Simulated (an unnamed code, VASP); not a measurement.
BN in VASP and in the unnamed code

The input INCAR:

```
SYSTEM = BN
  PREC = Accurate
  ENCUT = 600
  EDIFF = 1E-6
  ISMEAR = 0
  SIGMA = 0.05
  LREAL = .FALSE.
  LASPH = .TRUE.
  NELM = 120
  ALGO = Normal
  ISIF = 2
  LWAVE = .FALSE.
  LCHARG = .TRUE.
  LELF = .TRUE.
  LVHAR = .TRUE.
  NBANDS = 11
  GGA_COMPAT = .FALSE.
```

File KPOINTS:

```
regular mesh
0
G
  12 12 12
  0 0 0
```

POSCAR

```
BN
1.0
    0.0000000000      1.8098065388      1.8098065388
    1.8098065388      0.0000000000      1.8098065388
    1.9107937436      1.9107937436     -0.1009872049
B N
1 1
Direct
    0.0000000000      0.0000000000      0.0000000000
    0.7500000000      0.7500000000      0.7500000000
```

Input for the unnamed code:

```yaml
crystal:
  lattice:
    - [0.0, 1.8098065388, 1.8098065388]
    - [1.8098065388, 0.0, 1.8098065388]
    - [1.9107937436, 1.9107937436, -0.1009872049]
  atoms:
    - { symbol: B, position: [0.0, 0.0, 0.0] }
    - { symbol: "N", position: [0.75, 0.75, 0.75] }
basis:
  ecutwfc: 520.0
kpoints:
  mp_grid: { grid: [12, 12, 12] }
hamiltonian:
  xc: lda
  pseudopotentials: { kind: paw, paw: { folder: soft_1 } }
scf:
  occupations: { method: gaussian, width: 0.05 }
output:
  forces: true
  stress: true
  eigenvalues: true
```

Alike in both runs: task single point; functional LDA; k mesh 12 × 12 × 12; occupations gaussian, width 0.05 eV; no spin polarisation.

|  | VASP | unnamed code |
| --- | --- | --- |
| version | VASP 6.6.1 | unnamed code |
| potentials or method | VASP PAW LDA potentials, release 64 (B, N), cutoff 600 eV | scalar-relativistic, plane waves, PAW |
| valence electrons in the cell | 8 | 8 |

VASP gave:

* gap on the k mesh at the Fermi level (eV): 3.97
* least direct gap on the mesh (eV): 5.95
* rms of the force components (eV/Å): 0.271

Task: Estimate the unnamed code's values.

Result: gap on the k mesh at the Fermi level (eV): 3.98; least direct gap on the mesh (eV): 5.95; rms of the force components (eV/Å): 0.280.

LDA's correlation is that of Perdew and Zunger in VASP and of Perdew and Wang (1992) in the unnamed code. Atom by atom the forces differ by 0.009 eV/Å (rms over components).

Time and hardware:

|  | VASP | unnamed code |
| --- | --- | --- |
| wall time | not given | 4.7 s |
| run on | 1 core | 1 thread |
| processor | Intel Xeon Platinum 8559C (Emerald Rapids) | Arm Neoverse N1 |
| launch command | `mpirun -np 1 vasp_std > vasp.out` | `dft run input.yaml --threads 1 --pin off --max-ram 2048MiB --backend cpu --events-out ev --progress --plain --runs-dir out` |

Each run was timed once on a shared host, so it is rough. A time includes anything else that the run computed. The unnamed code was a development build.
